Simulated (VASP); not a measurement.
Wanted: the native input for a VASP 6.6.1 run.

```yaml
Task: single point
Functional: PBE
Potentials_or_basis: VASP PAW PBE potentials, release 64 (O, B)
Cutoff: 800 eV
k_mesh: 9 × 9 × 3
Occupations: methfessel-paxton, width 0.005 eV
Spin: no spin polarisation
Dipole_correction: no
Second_try: not_converged
Further_INCAR_settings: ALGO = All; EDIFF = 1e-06; NBANDS = 21
```

The structure of B2O lies in POSCAR:

```
B2O
1.0
    2.8790000000      0.0000000000      0.0000000000
   -1.4395000000      2.4932871375      0.0000000000
    0.0000000000      0.0000000000      7.0520000000
O B
2 4
Direct
    0.3333333333      0.6666666667      0.6940000000
    0.6666666667      0.3333333333      0.3060000000
    0.3333333333      0.6666666667      0.9770000000
    0.6666666667      0.3333333333      0.0230000000
    0.0000000000      0.0000000000      0.6200000000
    0.0000000000      0.0000000000      0.3800000000
```

One way to write it, as run:

INCAR

```
SYSTEM = B2O
  PREC = Accurate
  ENCUT = 800
  EDIFF = 1E-6
  ISMEAR = 1
  SIGMA = 0.005
  LREAL = .False.
  LASPH = .True.
  NELM = 300
  ALGO = All
  ISIF = 2
  LWAVE = .False.
  LCHARG = .False.
  GGA = PE
  NBANDS = 21
  GGA_COMPAT = .False.
  ISEARCH = 1
  KPAR = 4
```

KPOINTS

```
regular mesh
0
Gamma
  9 9 3
  0 0 0
```

Potentials or basis: VASP PAW PBE potentials, release 64 (O, B).

Launch:

```bash
$ cat potpaw_PBE.64/O/POTCAR potpaw_PBE.64/B/POTCAR > POTCAR
$ mpirun -np 4 vasp_std > vasp.out
```

It gave:

* Pressure: -18.9 GPa
* Largest force: 0.189 eV/Å
* Band gap on the k mesh: zero (bands 12 and 13 overlap by 1.19 eV)

Caveat: the stress differs along the axes, from -29 to 1 GPa.

Wall time 80 s on 4 MPI ranks on Intel(R) Xeon(R) Platinum 8375C CPU @ 2.90GHz (Ice Lake), on a shared host, peak memory 0.28 GiB a rank.
